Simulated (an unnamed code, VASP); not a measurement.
# Two plane-wave programs on Li2O

The input INCAR:

```
SYSTEM = Li2O
  PREC = Accurate
  ENCUT = 750
  EDIFF = 1E-6
  ISMEAR = -1
  SIGMA = 0.05
  LREAL = .FALSE.
  LASPH = .TRUE.
  NELM = 120
  ALGO = Normal
  ISIF = 2
  LWAVE = .FALSE.
  LCHARG = .FALSE.
  GGA = RE
  NBANDS = 13
  GGA_COMPAT = .FALSE.
```

Contents of KPOINTS:

```
Automatic mesh
0
G
  6 6 6
  0 0 0
```

Contents of POSCAR:

```
Li2O
1.0
    0.0000000000      2.3268543819      2.3268543819
    2.3268543819      0.0000000000      2.3268543819
    2.3268543819      2.3268543819      0.0000000000
O Li
1 2
Direct
    0.0000000000      0.0000000000      0.0000000000
    0.2500000000      0.2500000000      0.2500000000
    0.7500000000      0.7500000000      0.7500000000
```

File input.yaml:

```yaml
crystal:
  lattice:
    - [0.0, 2.3268543819, 2.3268543819]
    - [2.3268543819, 0.0, 2.3268543819]
    - [2.3268543819, 2.3268543819, 0.0]
  atoms:
    - { symbol: O, position: [0.0, 0.0, 0.0] }
    - { symbol: Li, position: [0.25, 0.25, 0.25] }
    - { symbol: Li, position: [0.75, 0.75, 0.75] }
hamiltonian:
  xc: revpbe
  pseudopotentials: { kind: paw }
kpoints:
  mp_grid: { grid: [6, 6, 6] }
  band_path:
    path:
      - [[0.0, 0.0, 0.0], [0.5, 0.0, 0.5], [0.5, 0.25, 0.75], [0.375, 0.375, 0.75], [0.0, 0.0, 0.0], [0.5, 0.5, 0.5], [0.625, 0.25, 0.625], [0.5, 0.25, 0.75], [0.5, 0.5, 0.5], [0.375, 0.375, 0.75]]
      - [[0.625, 0.25, 0.625], [0.5, 0.0, 0.5]]
    npoints: 14
scf:
  occupations: { method: fermi_dirac, width: 0.05 }
  n_extra_bands: 7
output:
  forces: true
  stress: true
  eigenvalues: true
  fatbands: false
```

Alike in both runs: functional revPBE; k mesh 6 × 6 × 6; occupations fermi-dirac, width 0.05 eV; no spin polarisation.

```csv
,VASP,unnamed code
version,VASP 6.6.1,unnamed code
potentials or method,"VASP PAW PBE potentials, release 64 (O, Li_sv)",unnamed-code PAW
plane-wave cutoff (eV),750,420
valence electrons in the cell,12,12
task,single point,band structure
```

|  | VASP | unnamed code | unnamed code less VASP |
| --- | --- | --- | --- |
| gap on the k mesh at the Fermi level (eV) | 5.04 | 5.06 | +0.014 |
| least direct gap on the mesh (eV) | 5.17 | 5.18 | +0.002 |
| pressure (GPa) | 1.2 | 1.5 | +0.37 |

VASP's potentials were made for PBE, not for revPBE.

How long it took:

|  | VASP | unnamed code |
| --- | --- | --- |
| wall time | not given | 0.59 s |
| run on | 1 core | 2 threads |
| processor | Intel Xeon 6975P-C | Intel Xeon 6975P-C (Granite Rapids) |
| launch command | `mpirun -np 1 vasp_std > vasp.out` | `dft run input.yaml --threads 2 --pin off --max-ram 5632MiB --backend cpu --events-out ev --progress --plain --runs-dir out` |

Each run was timed once on a shared host, so it is rough. A run may also have computed things that aren't shown. The unnamed code was a development build.
